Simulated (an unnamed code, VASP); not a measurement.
**B2H9N2 in VASP and in the unnamed code**

```
B N H
1.0
    12.00000    0.00000    0.00000
     0.00000   12.30000    0.00000
     0.00000    0.00000   12.60000
B N H
4 4 18
Cartesian
  6.5096 5.6406 6.8092
  6.6118 7.4177 5.0325
  4.7320 5.5383 5.0325
  4.7321 7.4177 6.9117
  7.4046 6.5951 7.7038
  7.4047 4.7458 5.8551
  5.6451 6.5046 5.9456
  5.5547 4.7458 7.7037
  6.6857 7.2390 8.1290
  8.0845 6.2488 8.3815
  7.8277 7.2398 6.9837
  7.3590 6.7008 4.3325
  7.3583 8.1185 5.7497
  5.9861 8.1480 4.3020
  6.6860 4.3206 5.2111
  7.8287 5.4652 5.2107
  8.0840 4.0677 6.2020
  4.0018 6.1641 4.3019
  4.0305 4.7919 5.7498
  5.4484 4.7905 4.3327
  4.0308 6.7008 7.6586
  4.0019 8.1482 6.2857
  5.4486 8.1181 7.6592
  5.9004 4.0662 8.3820
  4.9107 5.4654 8.1281
  4.9102 4.3229 6.9835
```

Alike in both runs: functional PBE; k mesh 1 × 1 × 1; occupations gaussian, width 0.05 eV; no spin polarisation.

The unnamed code relaxed the structure, and its values are those at the end. VASP's run is a single point on that final structure, the one shown.

|  | VASP | unnamed code |
| --- | --- | --- |
| version | VASP 6.6.1 | unnamed code |
| potentials or method | VASP PAW PBE potentials, release 64 (B, N, H) | scalar-relativistic, plane waves, PAW |
| plane-wave cutoff (eV) | 520 | 420 |
| valence electrons in the cell | 50 | 50 |

```tsv
	VASP	unnamed code	unnamed code less VASP
gap on the k mesh at the Fermi level (eV)	3.83	3.83	-0.004
rms of the force components (eV/Å)	0.012	0.008	-0.0041
```

With one functional, cell and mesh, what is left measures potentials, basis and numerics. The unnamed code's warnings: xc potential rough in thin density.

Time and hardware:

- unnamed code: 22 s of wall time on 4 threads of an Arm Neoverse V1, started by `dft run input.yaml --threads 4 --pin off --max-ram 11264MiB --backend cpu --events-out ev --progress --plain --runs-dir out`.

Each run was timed once on a shared host, so it is rough. The unnamed code's time covers its whole relaxation, of 7 steps. The unnamed code was a development build.
